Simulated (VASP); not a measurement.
Here is a VASP 6.6.1 calculation.

File INCAR:

```
PREC     = Accurate       # precision mode
ENCUT    = 520            # plane-wave cutoff, eV
EDIFF    = 1E-7           # SCF threshold, eV
ISMEAR   = 0              # smearing method
SIGMA    = 0.05           # smearing width, eV
LREAL    = F              # projectors in reciprocal space
LASPH    = T              # aspherical terms in the spheres
NELM     = 100            # most SCF steps
ALGO     = Normal         # electronic algorithm
ISIF     = 2              # what is computed and relaxed
LWAVE    = F              # write WAVECAR
LCHARG   = F              # write CHGCAR
GGA      = PS             # functional
NBANDS   = 31             # bands
```

File KPOINTS:

```
Automatic mesh
0
Gamma
  11 7 3
```

POSCAR

```
C
1.0
   -2.1294220588     -1.2294315772      0.0088643343
    1.3950280734      0.0000000000     -3.6324024213
    4.2834307501     -9.0158315659      3.6087641964
C
10
Direct
    0.8110906011      0.1666290038      0.0666694635
    0.3444239344      0.3666290038      0.2666694635
   -0.1222427322      0.5666290038      0.4666694635
    0.4110906011      0.7666290038      0.6666694635
   -0.0555760656      0.9666290038      0.8666694635
    0.4555760656      0.0333709962      0.9333305365
    0.3222427322      0.2333709962      0.1333305365
    0.8555760656      0.4333709962      0.3333305365
    0.3889093989      0.6333709962      0.5333305365
   -0.0777572678      0.8333709962      0.7333305365
```

Potentials or basis: VASP PAW PBE potentials, release 64 (C).

Run with:

```sh
$ cat potpaw_PBE.64/C/POTCAR > POTCAR
$ mpirun -np 1 vasp_std > vasp.out
```

**Question.** Predict the pressure.

**Answer.** 1.3 GPa.

**Question.** What does it give for the largest force?

**Answer.** 7.594 eV/Å.

Stress tensor (GPa, compression positive):
```
 19.03 -19.22  -0.11
-19.22 -15.09   0.06
 -0.11   0.06  -0.14
```

Caveat: the cell differs from its parent crystal (the part above a cut slid along it); the stress differs along the axes, from -15 to 19 GPa; this functional lacks dispersion, which binds layers or chains, so the pressure and a relaxed spacing across them are unreliable; the PAW data sets were made with another functional, which shifts forces and pressure a little.

Run time: the PBEsol single point behind this (10 atoms in its input) took 2.7 min of wall time on one MPI rank of Intel Xeon 6975P-C (Granite Rapids). The host was shared, so the time is rough.
